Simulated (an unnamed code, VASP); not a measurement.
## Two plane-wave programs on TaAs

Contents of INCAR:

```
SYSTEM = TaAs
PREC = Accurate
ENCUT = 500
EDIFF = 1E-6
ISMEAR = 0
SIGMA = 0.05
LREAL = .False.
LASPH = .True.
NELM = 120
ALGO = Normal
ISIF = 2
LWAVE = .False.
LCHARG = .False.
GGA = PE
NBANDS = 15
GGA_COMPAT = .False.
```

KPOINTS

```
Automatic mesh
0
Gamma
  12 12 12
  0 0 0
```

POSCAR

```
TaAs
1.0
    0.0000000000      2.5836926446      2.5836926446
    2.5836926446      0.0000000000      2.5836926446
    2.5836926446      2.5836926446      0.0000000000
Ta As
1 1
Direct
    0.5000000000      0.5000000000      0.5000000000
    0.0000000000      0.0000000000      0.0000000000
```

Input for the unnamed code:

```yaml
crystal:
  lattice:
    - [0.0, 2.5836926446, 2.5836926446]
    - [2.5836926446, 0.0, 2.5836926446]
    - [2.5836926446, 2.5836926446, 0.0]
  atoms:
    - { symbol: Ta, position: [0.5, 0.5, 0.5] }
    - { symbol: As, position: [0.0, 0.0, 0.0] }
basis:
  ecutwfc: 420
  ecutrho_ratio: 4
kpoints:
  mp_grid: { grid: [12, 12, 12] }
hamiltonian:
  xc: pbe
scf:
  occupations: { method: gaussian, width: 0.05 }
output:
  forces: true
  stress: true
  eigenvalues: true
```

Alike in both runs: task single point; functional PBE; k mesh 12 × 12 × 12; occupations gaussian, width 0.05 eV; no spin polarisation.

|  | VASP | unnamed code |
| --- | --- | --- |
| version | VASP 6.6.1 | unnamed code |
| potentials or method | VASP PAW PBE potentials, release 64 (Ta_pv, As) | scalar-relativistic, plane waves, PAW |
| plane-wave cutoff (eV) | 500 | 420 |
| valence electrons in the cell | 16 | 28 |

```tsv
	VASP	unnamed code	unnamed code less VASP
gap on the k mesh at the Fermi level (eV)	none	none	-
pressure (GPa)	10.5	9.9	-0.57
```

A gap of «none» marks a metal or a gap that the smearing closes. With one functional, cell and mesh, what is left measures potentials, basis and numerics. VASP's potentials hold 16 valence electrons a cell and the unnamed code's 28, so a difference there can come from the potentials and not from the codes.

Neither program's run includes spin-orbit coupling.

Run times:

|  | unnamed code | VASP |
| --- | --- | --- |
| wall time | 1.6 s | not given |
| run on | 2 threads | 1 core |
| processor | Arm Neoverse V2 | Intel Xeon 8259CL |
| launch command | `dft run input.yaml --threads 2 --pin off --max-ram 2662MiB --backend cpu --events-out ev --progress --plain --runs-dir out` | `mpirun -np 1 vasp_std > vasp.out` |

Each time is that of a single run on a shared host, so it is rough. A run may also have computed things that aren't shown. The unnamed code was a development build. These times show the scale of the cost.
